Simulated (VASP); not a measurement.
A run of VASP 6.6.1 is set up as follows.

INCAR

```
SYSTEM = InSbO
PREC = Accurate ; ENCUT = 520
EDIFF = 1E-6 ; ISMEAR = 0
SIGMA = 0.1 ; LREAL = .False.
LASPH = .True. ; NELM = 60
ALGO = Normal ; ISIF = 2
LWAVE = .False. ; LCHARG = .False.
GGA = PE ; NBANDS = 19
```

The input KPOINTS:

```
Automatic mesh
0
Gamma
  12 12 8
  0 0 0
```

File POSCAR:

```
InSbO
1.0
    3.8857908799      0.0000000000      0.0000000000
   -1.9428954400      3.3651936158      0.0000000000
    0.0000000000      0.0000000000      5.3398177490
In Sb O
1 1 1
Direct
    0.0000000000      0.0000000000      0.0000000000
    0.3333333333      0.6666666667      0.5000000000
    0.6666666667      0.3333333333      0.5000000000
```

Potentials or basis: VASP PAW PBE potentials, release 64 (In_d, Sb, O).

Launch:

```sh
$ cat potpaw_PBE.64/In_d/POTCAR potpaw_PBE.64/Sb/POTCAR potpaw_PBE.64/O/POTCAR > POTCAR
$ mpirun -np 1 vasp_std > vasp.out
```

Question: Predict the band gap on the k mesh.

Answer: Zero (bands 12 and 13 overlap by 3.06 eV).

Question: Predict the pressure.

Answer: -0.3 GPa.

Stress tensor (GPa, compression positive):
```
-0.42  0.00  0.00
 0.00 -0.42  0.00
 0.00  0.00 -0.13
```

Caveat: spin-orbit coupling is left out, which moves the levels of the heavy elements.

Timing: the PBE single point behind this (3 atoms in its input) needed 50 s (wall time) on one MPI rank of Intel Xeon 6975P-C (Granite Rapids). The host was shared, so the time is rough.
